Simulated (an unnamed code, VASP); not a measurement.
# W3N4: VASP beside the unnamed code

```xyz
7
Lattice="4.1220 0.0000 0.0000 0.0000 4.1220 0.0000 0.0000 0.0000 4.1220" Properties=species:S:1:pos:R:3 pbc="T T T"
N     2.0610    2.0610    2.0610
N     2.0610    0.0000    0.0000
N     0.0000    2.0610    0.0000
N     0.0000    0.0000    2.0610
W     2.0610    2.0610    0.0000
W     0.0000    2.0610    2.0610
W     2.0610    0.0000    2.0610
```

Alike in both runs: task single point; functional PBE; k mesh 5 × 5 × 5; occupations fermi-dirac, width 0.1 eV; collinear spin.

|  | VASP | unnamed code |
| --- | --- | --- |
| version | VASP 6.6.1 | unnamed code |
| potentials or method | VASP PAW PBE potentials, release 64 (N_h, W_sv), cutoff 910 eV | PAW, plane waves, scalar-relativistic |
| valence electrons in the cell | 62 | 62 |

|  | VASP | unnamed code | unnamed code less VASP |
| --- | --- | --- | --- |
| net moment per atom (μB) | 0.00 | 0.00 | 0.000 |

With one functional, cell and mesh, what is left measures potentials, basis and numerics. The unnamed code's warnings: seeded moment not kept.

Neither program's run includes spin-orbit coupling. Noted on VASP's run: the cutoff is under 1.25 times that of the potentials, so the pressure is a little rough.
